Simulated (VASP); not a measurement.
# Hf3WSe2 (an interface model) in VASP: relaxation of the atoms with PBEsol+D4

Aim: the relaxation of the atoms of Hf3WSe2 (an interface model) with PBEsol+D4.

Everything below comes from runs of VASP 6.6.1. Logs are shortened: lines on timing, memory, paths and dates and some standing lists are left out, and cuts for length are marked.

## (1) The cell of the first run

The cell holds layers of an interface, 6 atoms: a = 3.250 Å, b = 3.250 Å, c = 25.235 Å, α = 90.00°, β = 90.00°, γ = 120.00°.

## (2) Relaxation of the atoms, PBEsol+D4

File INCAR:

```
  ALGO = Normal
  DIPOL = 0.5 0.5 0.516
  EDIFF = 1E-7
  EDIFFG = -0.08
  ENCUT = 450
  GGA = PS
  GGA_COMPAT = F
  IBRION = 2
  IDIPOL = 3
  ISIF = 2
  ISMEAR = 1
  IVDW = 13
  LASPH = T
  LCHARG = F
  LDIPOL = T
  LREAL = F
  LWAVE = F
  NELM = 120
  NELMDL = -8
  NELMIN = 4
  NSW = 80
  PREC = Accurate
  SIGMA = 0.1
```

File KPOINTS:

```
k-points
0
Gamma
  8 8 1
```

File POSCAR:

```
Hf3WSe2
1.0
    3.2499153455      0.0000000000      0.0000000000
   -1.6249576727      2.8145092173      0.0000000000
    0.0000000000      0.0000000000     25.2353358411
Hf Se W
3 2 1
Selective dynamics
Direct
    0.6666670000      0.3333330000      0.2773888188  F F F
    0.3333330000      0.6666670000      0.3759675710  T T T
    0.6666670000      0.3333330000      0.4745463233  T T T
    0.6666670000      0.3333330000      0.5894645482  T T T
    0.6666670000      0.3333330000      0.7226111812  T T T
    0.0000000000      1.0000000000      0.6560378647  T T T
```

Potentials or basis: VASP PAW PBE potentials, release 64 (Hf_pv, Se, W_sv).

Run with:

```
cat potpaw_PBE.64/Hf_pv/POTCAR potpaw_PBE.64/Se/POTCAR potpaw_PBE.64/W_sv/POTCAR > POTCAR
mpirun -np 1 vasp_std > vasp.out
```

OUTCAR:

```text
EDIFF = 1E-7
   EDIFFG = -0.08
   ENCUT = 450
   GGA = PS
   IBRION = 2
   ISIF = 2
   ISMEAR = 1
   IVDW = 13
   LASPH = T
   LREAL = F
   NELM = 120
   NELMDL = -8
   NELMIN = 4
   NSW = 80
   PREC = Accurate

 ion  position               nearest neighbor table
   1  0.667  0.333  0.277-   2 3.12   2 3.12   2 3.12
   2  0.333  0.667  0.376-   1 3.12   3 3.12   1 3.12   3 3.12   1 3.12   3 3.12
   3  0.667  0.333  0.475-   4 2.90   2 3.12   2 3.12   2 3.12
   4  0.667  0.333  0.589-   6 2.52   6 2.52   6 2.52   3 2.90
   5  0.667  0.333  0.723-   6 2.52   6 2.52   6 2.52
   6  0.000  0.000  0.656-   4 2.52   5 2.52   4 2.52   5 2.52   4 2.52   5 2.52

  LATTYP: Found a hexagonal cell.
 ALAT       =     3.2499153455
 C/A-ratio  =     7.7649209774

  Lattice vectors:

 A1 = (   3.2499153455,   0.0000000000,   0.0000000000)
 A2 = (  -1.6249576727,   2.8145092173,   0.0000000000)
 A3 = (   0.0000000000,   0.0000000000,  25.2353358411)

Analysis of symmetry for initial positions (statically):
=====================================================================
 Subroutine PRICEL returns:
 Original cell was already a primitive cell.

 Routine SETGRP: Setting up the symmetry group for a
 hexagonal supercell.

 Subroutine GETGRP returns: Found  6 space group operations
 (whereof  6 operations were pure point group operations)
 out of a pool of 24 trial point group operations.

The static configuration has the point symmetry C_3v.

Analysis of symmetry for dynamics (positions and initial velocities):
=====================================================================
 Subroutine PRICEL returns:
 Original cell was already a primitive cell.

 Routine SETGRP: Setting up the symmetry group for a
 hexagonal supercell.

 Subroutine GETGRP returns: Found  6 space group operations
 (whereof  6 operations were pure point group operations)
 out of a pool of 24 trial point group operations.

The dynamic configuration has the point symmetry C_3v.

Analysis of constrained symmetry for selective dynamics:
[... 144 lines left out ...]
--------------------------------------- Ionic step        1  -------------------------------------------

 number of electron      55.9999999 magnetization

 Free energy of the ion-electron system (eV)
  ---------------------------------------------------
  ext. energy  EPLUGINS =         0.00000000
  ---------------------------------------------------
  free energy    TOTEN  =       -53.00832094 eV

  energy without entropy =      -53.00877994  energy(sigma->0) =      -53.00847394

------------------------ aborting loop because EDIFF is reached ----------------------------------------

 vacuum level on the upper side and lower side of the slab       (xc-potential included)        -0.152         0.004

  DFT-D4 for vdW energy calculation

  Edisp (eV):   -0.99040

  FORCE on cell =-STRESS in cart. coord.  units (eV):
  Direction    XX          YY          ZZ          XY          YZ          ZX
  --------------------------------------------------------------------------------------
  -------------------------------------------------------------------------------------
  Total      -5.61118    -5.61118    -3.59274    -0.00000     0.00000     0.00000
  in kB     -38.94761   -38.94761   -24.93746    -0.00000     0.00000     0.00000
  external pressure =      -34.28 kB  Pullay stress =        0.00 kB
[... 109 lines left out ...]
  FREE ENERGIE OF THE ION-ELECTRON SYSTEM (eV)
  ---------------------------------------------------
  free  energy   TOTEN  =       -54.0157988846 eV

  energy  without entropy=      -54.0155966729  energy(sigma->0) =      -54.01573148

[... ionic steps 4 to 16 ...]

--------------------------------------- Ionic step       17  -------------------------------------------

 number of electron      56.0000001 magnetization

------------------------ aborting loop because EDIFF is reached ----------------------------------------
[... 33 lines left out ...]
  FREE ENERGIE OF THE ION-ELECTRON SYSTEM (eV)
  ---------------------------------------------------
  free  energy   TOTEN  =       -54.1125714346 eV

  energy  without entropy=      -54.1132345829  energy(sigma->0) =      -54.11279248

 dipolmoment           0.000000      0.000000      0.001148 electrons x Angstroem

--------------------------------------- Ionic step       18  -------------------------------------------

 number of electron      55.9999998 magnetization

------------------------ aborting loop because EDIFF is reached ----------------------------------------
[... 39 lines left out ...]
--------------------------------------- Ionic step       19  -------------------------------------------

 number of electron      55.9999998 magnetization

 dipolmoment           0.000000      0.000000     -0.013959 electrons x Angstroem

 Free energy of the ion-electron system (eV)
  ---------------------------------------------------
  ext. energy  EPLUGINS =         0.00000000
  ---------------------------------------------------
  free energy    TOTEN  =       -53.11315625 eV

  energy without entropy =      -53.11384229  energy(sigma->0) =      -53.11338493

 E-fermi :   1.3160     XC(G=0):  -6.7363

 val. band max:        1.2748444594   @ k =   0.1250   0.1250   0.0000
 cond. band min:       1.3237357636   @ k =   0.0000   0.0000   0.0000
 fundamental gap:      0.0488913042
 Fermi energy:         1.3160252003

 k-point     1 :       0.0000    0.0000    0.0000
  band No.  band energies     occupation
      1     -73.5511      2.00000
      2     -37.8129      2.00000
      3     -37.6732      2.00000
      4     -37.6732      2.00000
      5     -29.6574      2.00000
      6     -29.4550      2.00000
[... 349 lines left out ...]
     32       2.1169     -0.00000
     33       2.3918     -0.00000

------------------------ aborting loop because EDIFF is reached ----------------------------------------

 vacuum level on the upper side and lower side of the slab       (xc-potential included)        -0.257        -0.100

  DFT-D4 for vdW energy calculation

  Edisp (eV):   -1.00334

  FORCE on cell =-STRESS in cart. coord.  units (eV):
  Direction    XX          YY          ZZ          XY          YZ          ZX
  --------------------------------------------------------------------------------------
  -------------------------------------------------------------------------------------
  Total      -5.10772    -5.10772    -0.51196    -0.00000     0.00000     0.00000
  in kB     -35.45310   -35.45310    -3.55354    -0.00000     0.00000     0.00000
  external pressure =      -24.82 kB  Pullay stress =        0.00 kB
[... 21 lines left out ...]
  FREE ENERGIE OF THE ION-ELECTRON SYSTEM (eV)
  ---------------------------------------------------
  free  energy   TOTEN  =       -54.1164946146 eV

  energy  without entropy=      -54.1171806489  energy(sigma->0) =      -54.11672329

 reached required accuracy - stopping structural energy minimisation

 vacuum level on the upper side and lower side of the slab         5.354         5.518
```

OSZICAR:

```text
N       E                     dE             d eps       ncg     rms          rms(c)
DAV:   1     0.332013336682E+03    0.33201E+03   -0.29253E+04   852   0.134E+03
DAV:   2    -0.291079930671E+02   -0.36112E+03   -0.35601E+03   785   0.341E+02
DAV:   3    -0.554645255887E+02   -0.26357E+02   -0.25939E+02   856   0.721E+01
[... 458 lines left out ...]
DAV:   9    -0.531131584451E+02   -0.13964E-06   -0.22078E-05   840   0.180E-02    0.353E-02
DAV:  10    -0.531131566725E+02    0.17726E-05   -0.68581E-06   896   0.683E-03    0.175E-02
DAV:  11    -0.531131563345E+02    0.33805E-06   -0.16905E-06   744   0.363E-03    0.965E-03
DAV:  12    -0.531131562059E+02    0.12860E-06   -0.19825E-06   643   0.304E-03    0.210E-03
DAV:  13    -0.531131562520E+02   -0.46084E-07   -0.56869E-08   565   0.101E-03
  19 F= -.54116495E+02 E0= -.54116723E+02  d E =-.133834E-02
```

CONTCAR:

```text
Hf3WSe2
   1.00000000000000
     3.2499153454999998    0.0000000000000000    0.0000000000000000
    -1.6249576726999999    2.8145092172999999    0.0000000000000000
     0.0000000000000000    0.0000000000000000   25.2353358410999995
  Hf              Se              W
     3     2     1
Selective dynamics
Direct
     0.6666669999999968    0.3333330000000032    0.2773888187999987   F   F   F
     0.3333330000000032    0.6666669999999968    0.3700088617919546   T   T   T
     0.6666669999999968    0.3333330000000032    0.4668915411974353   T   T   T
     0.6666669999999968    0.3333330000000032    0.5760181716843651   T   T   T
     0.6666669999999968    0.3333330000000032    0.7104431854006485   T   T   T
     0.0000000000000000    0.0000000000000000    0.6438899530838692   T   T   T

  0.00000000E+00  0.00000000E+00  0.00000000E+00
  0.00000000E+00  0.00000000E+00  0.00000000E+00
  0.00000000E+00  0.00000000E+00  0.00000000E+00
  0.00000000E+00  0.00000000E+00  0.00000000E+00
  0.00000000E+00  0.00000000E+00  0.00000000E+00
  0.00000000E+00  0.00000000E+00  0.00000000E+00
```

Run time: 42 min. Hardware: 1 thread of AMD EPYC 7R43 (Zen 3), shared host; peak memory 0.32 GiB.

What came out:

```yaml
Free_energy: -54.1165 eV
Energy_gained_by_relaxing: 19.6 meV/atom
Ionic_steps: 19
Band_gap_on_the_k_mesh: zero (bands 28 and 29 overlap by 1.30 eV)
Dispersion_energy_per_atom: -0.167 eV
```

The path:
| step | energy change (eV) | largest force on free atoms (eV/Å) | pressure (GPa) |
| --- | --- | --- | --- |
| 1 | 0.0000 | 0.7295 | -3.43 |
| 2 | -0.0170 | 0.5382 | -3.77 |
| 3 | -0.0171 | 0.4865 | -3.75 |
| 4 | -0.0276 | 0.2372 | -4.05 |
| 5 | -0.0284 | 0.3748 | -4.13 |
| 6 | -0.0370 | 0.3133 | -4.02 |
| 7 | -0.0499 | 0.2457 | -3.63 |
| 8 | -0.0608 | 0.1918 | -3.48 |
| 9 | -0.0825 | 0.2614 | -3.02 |
| 10 | -0.0542 | 0.7997 | -1.92 |
| 11 | -0.0857 | 0.3071 | -2.81 |
| 12 | -0.0920 | 0.2569 | -2.86 |
| 13 | -0.0962 | 0.2625 | -2.91 |
| 14 | -0.1036 | 0.2358 | -2.95 |
| 15 | -0.1086 | 0.2246 | -2.99 |
| 16 | -0.1087 | 0.2585 | -2.99 |
| 17 | -0.1139 | 0.1922 | -2.82 |
| 18 | -0.1164 | 0.1125 | -2.59 |
| 19 | -0.1178 | 0.0567 | -2.48 |

Final structure:
```yaml
crystal:
  lattice:
    - [3.24992, 0.00000, 0.00000]
    - [-1.62496, 2.81451, 0.00000]
    - [0.00000, 0.00000, 25.23534]
  atoms:
    - { symbol: Hf, position: [0.66667, 0.33333, 0.27739] }
    - { symbol: Hf, position: [0.33333, 0.66667, 0.37001] }
    - { symbol: Hf, position: [0.66667, 0.33333, 0.46689] }
    - { symbol: Se, position: [0.66667, 0.33333, 0.57602] }
    - { symbol: Se, position: [0.66667, 0.33333, 0.71044] }
    - { symbol: W, position: [0.00000, 0.00000, 0.64389] }
```

Caveat: the PAW data sets were made with another functional, which shifts forces and pressure a little; spin-orbit coupling is left out, which moves the levels of the heavy elements.

The gap in the log of VASP goes by the Fermi energy; the results here count the filled bands.